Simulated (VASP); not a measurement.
Here is a VASP 6.6.1 calculation.

File INCAR:

```
PREC     = Accurate       # precision mode
ENCUT    = 520            # plane-wave cutoff, eV
EDIFF    = 1E-6           # SCF threshold, eV
ISMEAR   = -1             # smearing method
SIGMA    = 0.02           # smearing width, eV
LREAL    = False          # projectors in reciprocal space
LASPH    = True           # aspherical terms in the spheres
NELM     = 120            # most SCF steps
ALGO     = Normal         # electronic algorithm
ISIF     = 2              # what is computed and relaxed
LWAVE    = False          # write WAVECAR
LCHARG   = False          # write CHGCAR
GGA      = PE             # functional
NBANDS   = 60             # bands
GGA_COMPAT= False
```

Contents of KPOINTS:

```
Automatic mesh
0
Gamma
  1 1 1
```

Contents of POSCAR:

```
H20CO9
1.0
    6.7459970000      0.0000000000      0.0000000000
    0.0000000000      6.7459970000      0.0000000000
    0.0000000000      0.0000000000      6.7459970000
O H C
9 20 1
Direct
    0.4859919149      0.3945154438      0.7299291713
    0.5238217568      0.6077381890      0.1036911223
    0.0499851986      0.5046696582      0.7540323543
    0.4387639070      0.7093984773      0.4664840497
    0.7311447070     -0.0268603736      0.1306997320
    1.0413138340      0.9959239531      0.3782391246
   -0.0168247925      0.4796770589      0.2753929478
    0.8294845076      0.1182034323      0.7521201092
    0.1490365323     -0.1142603532     -0.0158760818
    0.4679219395      0.4951529033      0.6160690555
    0.3608362115      0.3955382725      0.7909876035
    0.5670325676      0.7412395825      0.0745923842
    0.5006228138      0.5467983457     -0.0261043697
    0.0717758991      0.5123186387      0.6143495172
    0.0037651959      0.3681294255      0.7589834386
    0.4587905983      0.6647349532      0.3265640349
    0.5062706076      0.8339167658      0.4526388019
    0.8447972924     -0.0620960845      0.2007709164
    0.7863478149      0.0366439534      0.0061073256
    1.0411063035      1.1406171690      0.3251557924
    1.1714947398      0.9332052771      0.3647644670
    0.0565075852      0.5402611356      0.1716870019
   -0.1351171665      0.5715685910      0.2876520698
    0.7258230325      0.1638304909      0.6773498417
    0.8916102394      0.0289801493      0.6613699947
    0.2090128412      0.0982212118     -0.2161133484
    0.1049214816     -0.1901423911     -0.1259858254
    0.3322562996      0.1063741949      0.0242514190
    0.4205456955     -0.0756300366     -0.1736140707
    0.2893123137      0.0147643113     -0.1019122896
```

Potentials or basis: VASP PAW PBE potentials, release 64 (O, H, C).

Launch:

```console
$ cat potpaw_PBE.64/O/POTCAR potpaw_PBE.64/H/POTCAR potpaw_PBE.64/C/POTCAR > POTCAR
$ mpirun -np 1 vasp_gam > vasp.out
```

(1) Estimate the pressure.

(2) Estimate the largest force.

Answers

(1) 1.9 GPa.

(2) 3.903 eV/Å.

Caveat: the k points lie up to 0.93 Å⁻¹ apart, too coarse for converged energies, forces and pressures; the atoms stand as in a frame of molecular dynamics.

Run time: the PBE single point behind this (30 atoms in its input) took 80 s of wall time on one MPI rank of Intel Xeon 8259CL. The host was shared with other jobs.
